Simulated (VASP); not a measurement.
# LuAlGe2 (P1) in VASP: a series of runs, part 2 of 2

VASP 6.6.1.

**3. Single point, PBE**

This run uses another cell than the first one, of 24.34 Å³/atom.

File INCAR:

```
SYSTEM = LuAlGe2
PREC     = Accurate       ! precision mode
ENCUT    = 520            ! plane-wave cutoff, eV
EDIFF    = 1E-6           ! SCF threshold, eV
ISMEAR   = 1              ! smearing method
SIGMA    = 0.15           ! smearing width, eV
LREAL    = .FALSE.        ! projectors in reciprocal space
LASPH    = .TRUE.         ! aspherical terms in the spheres
NELM     = 120            ! most SCF steps
ALGO     = Normal         ! electronic algorithm
ISIF     = 2              ! what is computed and relaxed
LWAVE    = .FALSE.        ! write WAVECAR
LCHARG   = .FALSE.        ! write CHGCAR
GGA      = PE             ! functional
NBANDS   = 36             ! bands
GGA_COMPAT= .FALSE.
```

File KPOINTS:

```
Automatic mesh
0
G
  4 4 2
  0 0 0
```

File POSCAR:

```
LuAlGe2
1.0
    4.1411800000      0.0055300000     -0.0016220000
   -2.0658000000      3.5738880000      0.0003220000
   -0.0025800000     -0.0008990000      6.5732120000
Al Lu Ge
1 1 2
Direct
    0.6701283486      0.3681025693      0.3561344772
    0.9880082731      0.9906552990      0.9908464170
    0.3259889668      0.6752577804      0.2540569696
    0.6710963247      0.3169796140      0.7539501922
```

Potentials or basis: VASP PAW PBE potentials, release 64 (Al, Lu, Ge_d).

Started as:

```
> cat potpaw_PBE.64/Al/POTCAR potpaw_PBE.64/Lu/POTCAR potpaw_PBE.64/Ge_d/POTCAR > POTCAR
> mpirun -np 1 vasp_std > vasp.out
```

OUTCAR:

```text
SYSTEM = LuAlGe2
   PREC = Accurate
   ENCUT = 520
   EDIFF = 1E-6
   ISMEAR = 1
   LREAL = .FALSE.
   LASPH = .TRUE.
   NELM = 120
   ISIF = 2
   GGA = PE

 ion  position               nearest neighbor table
   1  0.670  0.368  0.356-   3 2.43   3 2.45   3 2.57   4 2.62   2 3.28   2 3.43   2 3.46
   2  0.988  0.991  0.991-   4 2.78   4 2.87   4 2.91   3 2.91   3 2.94   3 3.00   1 3.28   1 3.43
                             1 3.46
   3  0.326  0.675  0.254-   1 2.43   1 2.45   1 2.57   2 2.91   2 2.94   2 3.00
   4  0.671  0.317  0.754-   1 2.62   2 2.78   2 2.87   2 2.91

  LATTYP: Found a triclinic cell.
 ALAT       =     4.1411840099
 B/A-ratio  =     0.9968111368
 C/A-ratio  =     1.5872785542
 COS(alpha) =     0.0001560183
 COS(beta)  =     0.0007843598
 COS(gamma) =     0.4992820950

  Lattice vectors:

 A1 = (   4.1411800000,   0.0055300000,  -0.0016220000)
 A2 = (   2.0658000000,  -3.5738880000,  -0.0003220000)
 A3 = (   0.0025800000,   0.0008990000,  -6.5732120000)

Analysis of symmetry for initial positions (statically):
=====================================================================
 Subroutine PRICEL returns:
 Original cell was already a primitive cell.

[... 170 lines left out ...]

 val. band max:        3.4544254415   @ k =   0.5000   0.2500   0.5000
 cond. band min:       3.7005540920   @ k =  -0.0000   0.5000  -0.0000
 fundamental gap:      0.2461286504
 Fermi energy:         3.5463335071

 k-point     1 :       0.0000    0.0000    0.0000
  band No.  band energies     occupation
      1     -52.6587      2.00000
      2     -23.3736      2.00000
      3     -23.3066      2.00000
      4     -23.2993      2.00000
      5     -20.3816      2.00000
      6     -20.3800      2.00000
[... 769 lines left out ...]
     35       7.8751      0.00000
     36       9.2511      0.00000

------------------------ aborting loop because EDIFF is reached ----------------------------------------

  FORCE on cell =-STRESS in cart. coord.  units (eV):
  Direction    XX          YY          ZZ          XY          YZ          ZX
  --------------------------------------------------------------------------------------
  -------------------------------------------------------------------------------------
  Total       -0.6404183     -1.4692486      1.9398395     -0.4303282     -0.8044576      0.5407800
  in kB      -10.5389330    -24.1784337     31.9226312     -7.0816216    -13.2384167      8.8992521
  external PRESSURE =      -0.9315785 kB  Pullay stress =       0.0000000 kB

 VOLUME and BASIS-vectors are now :
 -----------------------------------------------------------------------------
  energy-cutoff  :      520.00
  volume of cell :       97.36
      direct lattice vectors                 reciprocal lattice vectors
     4.141180000  0.005530000 -0.001622000     0.241290865  0.139472371  0.000113782
    -2.065800000  3.573888000  0.000322000    -0.000373343  0.279591508  0.000038092
    -0.002580000 -0.000899000  6.573212000     0.000059559  0.000020720  0.152132652

 POSITION                                       TOTAL-FORCE (eV/Angst)
 -----------------------------------------------------------------------------------
      2.01378      1.31894      2.33998         0.119226     -0.690128      0.911263
      2.04247      3.54506      6.51176         0.243104      0.130209      0.779102
     -0.04562      2.41487      1.66966        -0.043509      0.441267     -0.501703
      2.12237      1.13588      4.95489        -0.318821      0.118652     -1.188661
 -----------------------------------------------------------------------------------
    total drift:                               -0.001565      0.002580      0.000146

  FREE ENERGIE OF THE ION-ELECTRON SYSTEM (eV)
  ---------------------------------------------------
  free  energy   TOTEN  =       -17.5277032768 eV

  energy  without entropy=      -17.5358806632  energy(sigma->0) =      -17.53042907
```

Wall time 54 s (1 thread of Intel Xeon (Emerald Rapids), shared host); peak memory 0.27 GiB.

What came out:

```
Free energy            : -17.5277 eV
Pressure               : -0.1 GPa
Largest force          : 1.236 eV/Å
Band gap on the k mesh : zero (bands 28 and 29 overlap by 1.69 eV)
```

Forces in eV/Å, atoms in the order of the input:
```
Al   0.119 -0.690  0.911
Lu   0.243  0.130  0.779
Ge  -0.044  0.441 -0.502
Ge  -0.319  0.119 -1.189
```

Levels at points of the mesh, in eV from the Fermi level:
```
           k point  band 25  band 26  band 27  band 28  band 29  band 30  band 31  band 32
(0.00, 0.00, 0.00)    -1.24    -0.96     1.25     1.48     1.76     1.93     1.99     2.07
(0.50, 0.00, 0.00)    -2.33    -1.81    -1.75    -1.35     0.17     0.64     3.61     4.08
(0.00, 0.50, 0.00)    -2.33    -1.98    -1.71    -1.39     0.15     0.53     3.64     4.04
(0.50, 0.50, 0.00)    -2.26    -1.82    -1.77    -1.27     0.27     0.64     3.34     4.01
(0.00, 0.00, 0.50)    -1.88    -1.10    -0.78     0.74     0.83     1.75     1.98     2.09
(0.50, 0.00, 0.50)    -2.78    -1.94    -1.32     0.33     0.50     0.79     2.14     3.24
(0.00, 0.50, 0.50)    -2.80    -2.09    -1.29     0.35     0.41     0.70     2.05     3.37
(0.50, 0.50, 0.50)    -2.74    -1.93    -1.47     0.27     0.60     0.73     2.24     3.29
```

Caveat: the k points lie up to 0.48 Å⁻¹ apart, too coarse for converged energies and pressures of a metal; spin-orbit coupling is left out, which moves the levels of the heavy elements; forces of over 1 eV/Å act on the atoms, so gaps and moduli don't describe the material at rest.

**4. Single point, PBE**

This run uses another cell than the first one, of 24.60 Å³/atom.

File INCAR:

```
PREC = Accurate ; ENCUT = 520
EDIFF = 1E-6 ; ISMEAR = 1
SIGMA = 0.15 ; LREAL = False
LASPH = True ; NELM = 120
ALGO = Normal ; ISIF = 2
LWAVE = False ; LCHARG = False
GGA = PE ; NBANDS = 36
GGA_COMPAT = False
```

File KPOINTS:

```
regular mesh
0
Gamma
  4 4 2
```

File POSCAR:

```
LuAlGe2
1.0
    4.1560940000      0.0055500000     -0.0016280000
   -2.0732400000      3.5867590000      0.0003230000
   -0.0025900000     -0.0009020000      6.5968850000
Al Lu Ge
1 1 2
Direct
    0.6587151212      0.3630781594      0.3566794198
    0.9889903605      0.9911923541      0.9889062673
    0.3296299174      0.6752055816      0.2562555731
    0.6650736580      0.3180424220      0.7557407795
```

Started as:

```
> cat potpaw_PBE.64/Al/POTCAR potpaw_PBE.64/Lu/POTCAR potpaw_PBE.64/Ge_d/POTCAR > POTCAR
> mpirun -np 1 vasp_std > vasp.out
```

Wall time 70 s (1 thread of Intel Xeon (Emerald Rapids), shared host); peak memory 0.27 GiB.

Results (log left out):

- Free energy: -17.4982 eV
- Pressure: -0.6 GPa
- Largest force: 1.273 eV/Å
- Band gap on the k mesh: zero (bands 28 and 29 overlap by 1.63 eV)

Forces on the atoms (eV/Å):
```
Al   0.581 -0.600  0.910
Lu   0.170  0.115  0.916
Ge  -0.537  0.386 -0.576
Ge  -0.214  0.100 -1.251
```

Stress tensor (GPa, compression positive):
```
-1.58 -1.03  1.06
-1.03 -2.71 -1.08
 1.06 -1.08  2.41
```

Levels at points of the mesh, in eV from the Fermi level:
| k point | band 24 | band 25 | band 26 | band 27 | band 28 | band 29 | band 30 | band 31 | band 32 | band 33 |
| --- | --- | --- | --- | --- | --- | --- | --- | --- | --- | --- |
| (0.00, 0.00, 0.00) | -4.40 | -1.18 | -0.92 | 1.19 | 1.45 | 1.75 | 1.91 | 1.99 | 2.08 | 2.27 |
| (0.50, 0.00, 0.00) | -4.88 | -2.31 | -1.79 | -1.73 | -1.26 | 0.18 | 0.60 | 3.56 | 4.02 | 4.10 |
| (0.00, 0.50, 0.00) | -4.85 | -2.31 | -1.91 | -1.69 | -1.32 | 0.16 | 0.52 | 3.63 | 4.00 | 4.13 |
| (0.50, 0.50, 0.00) | -4.91 | -2.24 | -1.77 | -1.74 | -1.24 | 0.24 | 0.68 | 3.40 | 4.01 | 4.09 |
| (0.00, 0.00, 0.50) | -1.96 | -1.86 | -1.03 | -0.73 | 0.69 | 0.82 | 1.75 | 1.94 | 2.12 | 3.46 |
| (0.50, 0.00, 0.50) | -4.94 | -2.73 | -1.92 | -1.32 | 0.28 | 0.51 | 0.81 | 2.11 | 3.27 | 4.03 |
| (0.00, 0.50, 0.50) | -4.94 | -2.76 | -2.01 | -1.26 | 0.34 | 0.44 | 0.72 | 2.03 | 3.33 | 4.04 |
| (0.50, 0.50, 0.50) | -4.94 | -2.73 | -1.86 | -1.39 | 0.30 | 0.58 | 0.80 | 2.22 | 3.22 | 3.99 |

Caveat: the k points lie up to 0.48 Å⁻¹ apart, too coarse for converged energies and pressures of a metal; spin-orbit coupling is left out, which moves the levels of the heavy elements; forces of over 1 eV/Å act on the atoms, so gaps and moduli don't describe the material at rest.

**5. The runs side by side**

| cell | gap on the mesh (eV) | pressure (GPa) | largest force (eV/Å) |
| --- | --- | --- | --- |
| a = 4.124, b = 4.111, c = 6.546 Å, angles 90.0, 90.0, 120.0°, 4 atoms, atomic positions A | none | 0.5 | 1.11 |
| a = 4.141, b = 4.128, c = 6.573 Å, angles 90.0, 90.0, 120.0°, 4 atoms, atomic positions B | none | -0.1 | 1.24 |
| a = 4.156, b = 4.143, c = 6.597 Å, angles 90.0, 90.0, 120.0°, 4 atoms, atomic positions C | none | -0.6 | 1.27 |

Alike in all rows: task single point; level PBE; potentials or basis VASP PAW PBE potentials, release 64 (Al, Lu, Ge_d); no spin polarisation; k mesh 4 × 4 × 2; cutoff (eV) 520; smearing methfessel-paxton 0.15 eV.

Caveats: all runs use coarse meshes; spin-orbit coupling is left out, which moves the levels of the heavy elements; forces of over 1 eV/Å act on the atoms, so gaps and moduli don't describe the material at rest.

Total energies depend on the potentials used, so only differences within one code and one set of settings carry meaning.

The gap in the log of VASP goes by the Fermi energy; the results here count the filled bands.